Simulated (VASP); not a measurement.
# HfO2 (Fm-3m) in VASP: a series of runs

The runs below take HfO2 through single point, with r2SCAN, PBE.

Program: VASP 6.6.1. These are calculated values, not measurements. Logs are shortened: lines on timing, memory, paths and dates and some standing lists are left out, and cuts for length are marked.

### Step 1. The cell of the first run

Symmetry: Fm-3m, No. 225, cubic system. The conventional cell has a = 5.058 Å, b = 5.058 Å, c = 5.058 Å, α = 90.00°, β = 90.00°, γ = 90.00°. Within 2.9 Å of Hf (site symmetry m-3m) lie 8 O at 2.19 Å. O (site symmetry -43m) has 4 Hf at 2.19 Å and 6 O at 2.53 Å within 2.9 Å.

### Step 2. Single point, r2SCAN

Contents of POSCAR:

```
HfO2
1.0
    0.0000000000      2.5291823194      2.5291823194
    2.5291823194      0.0000000000      2.5291823194
    2.5291823194      2.5291823194      0.0000000000
Hf O
1 2
Direct
    0.0000000000      0.0000000000      0.0000000000
    0.2500000000      0.2500000000      0.2500000000
    0.7500000000      0.7500000000      0.7500000000
```

Contents of INCAR.step1:

```
ALGO = Normal
EDIFF = 1E-5
ENCUT = 660
GGA = PE
GGA_COMPAT = False
ISMEAR = 0
LASPH = True
LCHARG = False
LREAL = False
LWAVE = True
NBANDS = 18
NELM = 120
PREC = Accurate
SIGMA = 0.01
```

Contents of INCAR.step2:

```
ALGO = Normal
EDIFF = 1E-6
ENCUT = 660
GGA_COMPAT = False
ISIF = 2
ISMEAR = 0
ISTART = 1
LASPH = True
LCHARG = False
LMIXTAU = True
LREAL = False
LWAVE = False
METAGGA = R2SCAN
NBANDS = 18
NELM = 120
PREC = Accurate
SIGMA = 0.01
```

Contents of KPOINTS:

```
k-points
0
Gamma
  4 4 4
```

Potentials or basis: VASP PAW PBE potentials, release 64 (Hf_pv, O).

Started as:

```sh
> cat potpaw_PBE.64/Hf_pv/POTCAR potpaw_PBE.64/O/POTCAR > POTCAR
> cp INCAR.step1 INCAR
> mpirun -np 1 vasp_std > vasp.out
> cp INCAR.step2 INCAR
> mpirun -np 1 vasp_std > vasp.out
```

OUTCAR:

```text
EDIFF = 1E-6
   ENCUT = 660
   ISIF = 2
   ISMEAR = 0
   ISTART = 1
   LASPH = True
   LREAL = False
   METAGGA = R2SCAN
   NELM = 120
   PREC = Accurate

 ion  position               nearest neighbor table
   1  0.000  0.000  0.000-   3 2.19   3 2.19   3 2.19   2 2.19   2 2.19   2 2.19   3 2.19   2 2.19

   2  0.250  0.250  0.250-   1 2.19   1 2.19   1 2.19   1 2.19
   3  0.750  0.750  0.750-   1 2.19   1 2.19   1 2.19   1 2.19

  LATTYP: Found a face centered cubic cell.
 ALAT       =     5.0583646388

  Lattice vectors:

 A1 = (   0.0000000000,   2.5291823194,   2.5291823194)
 A2 = (   2.5291823194,   0.0000000000,   2.5291823194)
 A3 = (   2.5291823194,   2.5291823194,   0.0000000000)

Analysis of symmetry for initial positions (statically):
=====================================================================
 Subroutine PRICEL returns:
 Original cell was already a primitive cell.

 Routine SETGRP: Setting up the symmetry group for a
 face centered cubic supercell.

 Subroutine GETGRP returns: Found 48 space group operations
 (whereof 48 operations were pure point group operations)
 out of a pool of 48 trial point group operations.

The static configuration has the point symmetry O_h .

Analysis of symmetry for dynamics (positions and initial velocities):
=====================================================================
 Subroutine PRICEL returns:
 Original cell was already a primitive cell.

 Routine SETGRP: Setting up the symmetry group for a
 face centered cubic supercell.

 Subroutine GETGRP returns: Found 48 space group operations
 (whereof 48 operations were pure point group operations)
 out of a pool of 48 trial point group operations.

The dynamic configuration has the point symmetry O_h .

 Subroutine INISYM returns: Found 48 space group operations
 (whereof 48 operations are pure point group operations),
 and found     1 'primitive' translations

----------------------------------------------------------------------------------------

                                     Primitive cell

  volume of cell :      32.3572

  direct lattice vectors                    reciprocal lattice vectors
     0.000000000  2.529182319  2.529182319    -0.197692351  0.197692351  0.197692351
     2.529182319  0.000000000  2.529182319     0.197692351 -0.197692351  0.197692351
     2.529182319  2.529182319  0.000000000     0.197692351  0.197692351 -0.197692351

  length of vectors
     3.576803938  3.576803938  3.576803938     0.342413197  0.342413197  0.342413197

  position of ions in fractional coordinates (direct lattice)
     0.000000000  0.000000000  0.000000000
     0.250000000  0.250000000  0.250000000
     0.750000000  0.750000000  0.750000000

  ion indices of the primitive-cell ions
   primitive index   ion index
                 1           1
                 2           2
                 3           3

----------------------------------------------------------------------------------------

 KPOINTS: k-points

Automatic generation of k-mesh.
 Grid dimensions read from file:
 generate k-points for:    4    4    4

 Generating k-lattice:

  Cartesian coordinates                     Fractional coordinates (reciprocal lattice)
    -0.049423088  0.049423088  0.049423088     0.250000000  0.000000000  0.000000000
     0.049423088 -0.049423088  0.049423088     0.000000000  0.250000000  0.000000000
     0.049423088  0.049423088 -0.049423088     0.000000000  0.000000000  0.250000000

  Length of vectors
     0.085603299  0.085603299  0.085603299

  Shift w.r.t. Gamma in fractional coordinates (k-lattice)
     0.000000000  0.000000000  0.000000000

 Subroutine IBZKPT returns following result:
 ===========================================

 Found      8 irreducible k-points:

 Following reciprocal coordinates:
            Coordinates               Weight
  0.000000  0.000000  0.000000      1.000000
  0.250000  0.000000  0.000000      8.000000
  0.500000  0.000000  0.000000      4.000000
  0.250000  0.250000  0.000000      6.000000
  0.500000  0.250000  0.000000     24.000000
 -0.250000  0.250000  0.000000     12.000000
  0.500000  0.500000  0.000000      3.000000
 -0.250000  0.500000  0.250000      6.000000
   k-points           NKPTS =      8   k-points in BZ     NKDIM =      8   number of bands    NBANDS=     18
   number of dos      NEDOS =    301   number of ions     NIONS =      3
   total plane-waves  NPLWV =  27000
   dimension x,y,z NGX =    30 NGY =   30 NGZ =   30
   dimension x,y,z NGXF=    60 NGYF=   60 NGZF=   60
   ions per type =               1   2
   NGX,Y,Z   is equivalent  to a cutoff of  13.94, 13.94, 13.94 a.u.
   NGXF,Y,Z  is equivalent  to a cutoff of  27.89, 27.89, 27.89 a.u.
 SYSTEM =  unknown system
   PREC   = accura    normal or accurate (medium, high low for compatibility)
   ISTART =      1    job   : 0-new  1-cont  2-samecut
   ICHARG =      0    charge: 1-file 2-atom 10-const
   ISPIN  =      1    spin polarized calculation?
   LNONCOLLINEAR =      F non collinear calculations
   LSORBIT =      F    spin-orbit coupling
   LASPH  =      T    aspherical Exc in radial PAW
   ENCUT  =  660.0 eV  48.51 Ry    6.96 a.u.   7.49  7.49  7.49*2*pi/ulx,y,z
   NELM   =    120;   NELMIN=  2; NELMDL=  0     # of ELM steps
   EDIFF  = 0.1E-05   stopping-criterion for ELM
   LREAL  =      F    real-space projection
   EDIFFG = 0.1E-04   stopping-criterion for IOM
   NSW    =      0    number of steps for IOM
   IBRION =     -1    ionic relax: 0-MD 1-quasi-New 2-CG
   NFREE  =      0    steps in history (QN), initial steepest desc. (CG)
   ISIF   =      2    stress and relaxation
   ISYM   =      2    0-nonsym 1-usesym 2-fastsym
   POTIM  = 0.5000    time-step for ionic-motion
   TEBEG  =    0.0;   TEEND  =   0.0 temperature during run
   PSTRESS=    0.0 pullay stress
   NELECT =      22.0000    total number of electrons
   NUPDOWN=      -1.0000    fix difference up-down
   EMIN   =  10.00;   EMAX   =-10.00  energy-range for DOS
   EFERMI =   0.00;   METHOD = LEGACY
   ISMEAR =     0;   SIGMA  =   0.01  broadening in eV -4-tet -1-fermi 0-gaus
   EFERMI_NEDOS =   21; number of points for ismear=-14 and -15
   IALGO  =     38    algorithm
   IMIX   =      4    mixing-type and parameters
     AMIX     =   0.40;   BMIX     =  1.00
     AMIX_MAG =   1.60;   BMIX_MAG =  1.00
  volume/ion in A,a.u.               =      10.79        72.79
  Fermi-wavevector in a.u.,A,eV,Ry     =   1.439546  2.720348 28.195259  2.072293
  Thomas-Fermi vector in A             =   2.558390
   LORBIT       =      0    0 simple, 1 ext, 2 COOP (PROOUT), +10 PAW based schemes
   METAGGA = R2SCAN    functional components
   LHFCALC =     F    Hartree Fock is set to
   AEXX    =    0.0000 exact exchange contribution
   IVDW    =     0    specifies the selected vdW correction
   LEPSILON=     F    determine dielectric tensor
   LRPA    =     F    only Hartree local field effects (RPA)
 non-spin polarized calculation
 Gauss-broadening in eV      SIGMA  =   0.01
  energy-cutoff  :      660.00
  volume of cell :       32.36
 maximum number of plane-waves:      1283
 NGX is ok and might be reduce to    30
   NGX = 15   NGY = 15   NGZ = 15

 number of electron      21.9999998 magnetization

 Free energy of the ion-electron system (eV)
  ---------------------------------------------------
  ext. energy  EPLUGINS =         0.00000000
  ---------------------------------------------------
  free energy    TOTEN  =       -68.55957514 eV

  energy without entropy =      -68.55957514  energy(sigma->0) =      -68.55957514

 E-fermi :   4.0417     XC(G=0): -12.6173

 val. band max:        3.9642762587   @ k =   0.5000   0.5000   0.0000
 cond. band min:       8.2832419691   @ k =   0.5000   0.5000   0.0000
 fundamental gap:      4.3189657103
 Fermi energy:         4.0416964028

 k-point     1 :       0.0000    0.0000    0.0000
  band No.  band energies     occupation
      1     -26.6567      2.00000
      2     -26.6567      2.00000
      3     -26.6567      2.00000
      4     -15.8049      2.00000
      5     -12.7704      2.00000
      6      -1.5183      2.00000
      7      -1.5183      2.00000
      8      -1.5183      2.00000
      9       3.3244      2.00000
     10       3.3244      2.00000
     11       3.3244      2.00000
     12       8.3903      0.00000
     13       8.3903      0.00000
     14      10.4889      0.00000
     15      15.0536      0.00000
     16      15.0536      0.00000
     17      15.0536      0.00000
     18      16.6799      0.00000

 k-point     2 :       0.2500    0.0000    0.0000
  band No.  band energies     occupation
      1     -26.8939      2.00000
      2     -26.6821      2.00000
      3     -26.6821      2.00000
      4     -15.0960      2.00000
      5     -13.2819      2.00000
      6      -0.9803      2.00000
      7      -0.9803      2.00000
      8      -0.1133      2.00000
      9       1.9699      2.00000
     10       2.5250      2.00000
     11       2.5250      2.00000
     12       9.0917      0.00000
     13       9.0917      0.00000
     14      11.5975      0.00000
     15      13.9116      0.00000
     16      14.2813      0.00000
     17      14.2813      0.00000
     18      16.6725      0.00000

 k-point     3 :       0.5000    0.0000    0.0000
  band No.  band energies     occupation
      1     -27.1131      2.00000
      2     -26.7074      2.00000
      3     -26.7074      2.00000
      4     -14.5755      2.00000
      5     -13.4629      2.00000
      6      -0.4363      2.00000
      7      -0.4363      2.00000
      8       0.8886      2.00000
      9       1.1432      2.00000
     10       2.0619      2.00000
     11       2.0619      2.00000
     12       9.0929      0.00000
     13       9.0929      0.00000
     14      11.5251      0.00000
     15      13.6080      0.00000
     16      13.9869      0.00000
     17      13.9869      0.00000
     18      16.6646      0.00000

 k-point     4 :       0.2500    0.2500    0.0000
  band No.  band energies     occupation
      1     -26.9140      2.00000
      2     -26.7194      2.00000
      3     -26.7194      2.00000
      4     -14.7934      2.00000
      5     -13.4842      2.00000
      6      -0.8453      2.00000
      7      -0.8453      2.00000
      8      -0.1623      2.00000
      9       0.8286      2.00000
     10       3.2542      2.00000
     11       3.2542      2.00000
     12       9.0008      0.00000
     13       9.1153      0.00000
     14      12.8849      0.00000
     15      13.3529      0.00000
     16      13.3529      0.00000
     17      13.6707      0.00000
     18      16.6744      0.00000

 k-point     5 :       0.5000    0.2500    0.0000
  band No.  band energies     occupation
      1     -27.0519      2.00000
      2     -26.8289      2.00000
      3     -26.7446      2.00000
      4     -14.1377      2.00000
      5     -13.7332      2.00000
      6      -1.4070      2.00000
      7      -0.1934      2.00000
      8      -0.0425      2.00000
      9       2.2191      2.00000
     10       2.5872      2.00000
     11       2.7386      2.00000
     12       8.9735      0.00000
     13       9.5852      0.00000
     14      11.6571      0.00000
     15      12.5605      0.00000
     16      13.2142      0.00000
     17      15.7841      0.00000
     18      16.6726      0.00000

 k-point     6 :      -0.2500    0.2500    0.0000
  band No.  band energies     occupation
      1     -26.9844      2.00000
      2     -26.8448      2.00000
      3     -26.7076      2.00000
      4     -14.3508      2.00000
      5     -13.6720      2.00000
      6      -1.1254      2.00000
      7       0.1822      2.00000
      8       0.2437      2.00000
      9       1.1145      2.00000
     10       1.8053      2.00000
     11       3.2335      2.00000
     12       8.7916      0.00000
     13       9.7517      0.00000
     14      11.8748      0.00000
     15      12.4105      0.00000
     16      13.7762      0.00000
     17      15.5339      0.00000
     18      16.6721      0.00000

 k-point     7 :       0.5000    0.5000    0.0000
  band No.  band energies     occupation
      1     -27.1454      2.00000
      2     -26.7815      2.00000
      3     -26.7815      2.00000
      4     -14.0688      2.00000
      5     -13.6323      2.00000
      6      -2.6073      2.00000
      7       0.3700      2.00000
      8       0.3700      2.00000
      9       2.4000      2.00000
     10       2.4000      2.00000
     11       3.9643      2.00000
     12       8.2832      0.00000
     13      10.0157      0.00000
     14      11.2032      0.00000
     15      12.7009      0.00000
     16      12.7009      0.00000
     17      16.6736      0.00000
     18      18.1298      0.00000

 k-point     8 :      -0.2500    0.5000    0.2500
  band No.  band energies     occupation
      1     -26.9674      2.00000
      2     -26.9674      2.00000
      3     -26.7835      2.00000
      4     -13.8444      2.00000
      5     -13.8444      2.00000
      6      -1.4212      2.00000
      7      -1.2101      2.00000
      8       1.3200      2.00000
      9       1.3200      2.00000
     10       2.5509      2.00000
     11       3.7434      2.00000
     12       9.2837      0.00000
     13       9.6759      0.00000
     14      11.6340      0.00000
     15      11.6340      0.00000
     16      12.8595      0.00000
     17      16.6728      0.00000
     18      17.4245      0.00000

------------------------ aborting loop because EDIFF is reached ----------------------------------------

  FORCE on cell =-STRESS in cart. coord.  units (eV):
  Direction    XX          YY          ZZ          XY          YZ          ZX
  --------------------------------------------------------------------------------------
  -------------------------------------------------------------------------------------
  Total       -0.8629805     -0.8629805     -0.8629805      0.0000000      0.0000000     -0.0000000
  in kB      -42.7308125    -42.7308125    -42.7308125      0.0000000      0.0000000     -0.0000000
  external PRESSURE =     -42.7308125 kB  Pullay stress =       0.0000000 kB

 VOLUME and BASIS-vectors are now :
 -----------------------------------------------------------------------------
  energy-cutoff  :      660.00
  volume of cell :       32.36
      direct lattice vectors                 reciprocal lattice vectors
     0.000000000  2.529182319  2.529182319    -0.197692351  0.197692351  0.197692351
     2.529182319  0.000000000  2.529182319     0.197692351 -0.197692351  0.197692351
     2.529182319  2.529182319  0.000000000     0.197692351  0.197692351 -0.197692351

 POSITION                                       TOTAL-FORCE (eV/Angst)
 -----------------------------------------------------------------------------------
      0.00000      0.00000      0.00000         0.000000     -0.000000     -0.000000
      1.26459      1.26459      1.26459        -0.000000     -0.000000     -0.000000
      3.79377      3.79377      3.79377         0.000000      0.000000      0.000000
 -----------------------------------------------------------------------------------
    total drift:                                0.000000     -0.000000      0.000000

  FREE ENERGIE OF THE ION-ELECTRON SYSTEM (eV)
  ---------------------------------------------------
  free  energy   TOTEN  =       -68.5595751446 eV

  energy  without entropy=      -68.5595751446  energy(sigma->0) =      -68.55957514
```

Wall time 54 s (1 thread of AMD EPYC 7R43 (Zen 3), shared host); peak memory 0.14 GiB.

Results:

| Quantity | Value |
| --- | --- |
| Free energy | -68.5596 eV |
| Pressure | -4.3 GPa |
| Band gap on the k mesh | 4.32 eV |

Levels at points of the mesh, in eV from the valence-band top:
| k point | band 8 | band 9 | band 10 | band 11 | band 12 | band 13 | band 14 | band 15 |
| --- | --- | --- | --- | --- | --- | --- | --- | --- |
| (0.00, 0.00, 0.00) | -5.48 | -0.64 | -0.64 | -0.64 | 4.43 | 4.43 | 6.52 | 11.09 |
| (0.50, 0.00, 0.00) | -3.08 | -2.82 | -1.90 | -1.90 | 5.13 | 5.13 | 7.56 | 9.64 |
| (0.50, 0.50, 0.00) | -3.59 | -1.56 | -1.56 | 0.00 | 4.32 | 6.05 | 7.24 | 8.74 |

Caveat: the k points lie up to 0.54 Å⁻¹ apart; the PAW data sets were made with another functional, which shifts forces and pressure a little; spin-orbit coupling is left out, which moves the levels of the heavy elements. A k mesh can miss the band edges.

### Step 3. Single point, r2SCAN

POSCAR is that of step 2.

Contents of INCAR.step1:

```
SYSTEM = HfO2
PREC = Accurate ; ENCUT = 660
ISMEAR = 0 ; SIGMA = 0.01
LREAL = .False. ; LASPH = .True.
NELM = 120 ; NBANDS = 18
GGA = PE ; ALGO = Normal
EDIFF = 1E-5 ; LWAVE = .True.
LCHARG = .False. ; GGA_COMPAT = .False.
```

Contents of INCAR.step2:

```
SYSTEM = HfO2
PREC = Accurate ; ENCUT = 660
EDIFF = 1E-6 ; ISMEAR = 0
SIGMA = 0.01 ; LREAL = .False.
LASPH = .True. ; NELM = 120
ALGO = Normal ; ISIF = 2
LWAVE = .False. ; LCHARG = .False.
METAGGA = R2SCAN ; LMIXTAU = .True.
NBANDS = 18 ; ISTART = 1
GGA_COMPAT = .False.
```

Contents of KPOINTS:

```
Automatic mesh
0
Gamma
  4 4 4
  0 0 0
```

Potentials or basis: VASP PAW PBE potentials, release 64 (Hf_pv, O).

Started as:

```sh
> cat potpaw_PBE.64/Hf_pv/POTCAR potpaw_PBE.64/O/POTCAR > POTCAR
> cp INCAR.step1 INCAR
> mpirun -np 1 vasp_std > vasp.out
> cp INCAR.step2 INCAR
> mpirun -np 1 vasp_std > vasp.out
```

It took 50 s on 1 thread of AMD EPYC 7R43 (Zen 3), shared host; peak memory 0.14 GiB.

The run converged. Its results:

- Free energy: -68.5596 eV
- Pressure: -4.3 GPa
- Band gap on the k mesh: 4.32 eV

Levels at points of the mesh, in eV from the valence-band top:
| k point | band 8 | band 9 | band 10 | band 11 | band 12 | band 13 | band 14 | band 15 |
| --- | --- | --- | --- | --- | --- | --- | --- | --- |
| (0.00, 0.00, 0.00) | -5.48 | -0.64 | -0.64 | -0.64 | 4.43 | 4.43 | 6.52 | 11.09 |
| (0.50, 0.00, 0.00) | -3.08 | -2.82 | -1.90 | -1.90 | 5.13 | 5.13 | 7.56 | 9.64 |
| (0.50, 0.50, 0.00) | -3.59 | -1.56 | -1.56 | 0.00 | 4.32 | 6.05 | 7.24 | 8.74 |

Caveat: the k points lie up to 0.54 Å⁻¹ apart; the PAW data sets were made with another functional, which shifts forces and pressure a little; spin-orbit coupling is left out, which moves the levels of the heavy elements.

### Step 4. Single point, PBE

Contents of INCAR:

```
ALGO     = Normal         # electronic algorithm
EDIFF    = 1E-6           # SCF threshold, eV
ENCUT    = 600            # plane-wave cutoff, eV
GGA      = PE             # functional
GGA_COMPAT= False        
ISIF     = 2              # what is computed and relaxed
ISMEAR   = 0              # smearing method
LASPH    = True           # aspherical terms in the spheres
LCHARG   = False          # write CHGCAR
LREAL    = False          # projectors in reciprocal space
LWAVE    = False          # write WAVECAR
NBANDS   = 18             # bands
NELM     = 120            # most SCF steps
PREC     = Accurate       # precision mode
SIGMA    = 0.01           # smearing width, eV
```

Contents of KPOINTS:

```
k-points
0
Gamma
  10 10 10
```

POSCAR is that of step 3.

Started as:

```sh
> cat potpaw_PBE.64/Hf_pv/POTCAR potpaw_PBE.64/O/POTCAR > POTCAR
> mpirun -np 1 vasp_std > vasp.out
```

Wall time 32 s (1 thread of AMD EPYC 7R43 (Zen 3), shared host); peak memory 0.16 GiB.

It converged, with:

```yaml
Free_energy: -30.2515 eV
Pressure: 1.9 GPa
Band_gap_on_the_k_mesh: 3.82 eV
```

Levels at points of the mesh, in eV from the valence-band top:
```csv
k point,band 7,band 8,band 9,band 10,band 11,band 12,band 13,band 14,band 15,band 16
"(0.00, 0.00, 0.00)",-5.38,-5.38,-0.61,-0.61,-0.61,3.90,3.90,5.89,10.51,10.51
"(0.50, 0.00, 0.00)",-4.34,-3.05,-2.74,-1.84,-1.84,4.64,4.64,7.05,9.09,9.46
"(0.50, 0.50, 0.00)",-3.48,-3.48,-1.54,-1.54,0.00,3.82,5.54,6.70,8.22,8.22
```

Caveat: spin-orbit coupling is left out, which moves the levels of the heavy elements. A k mesh can miss the band edges.
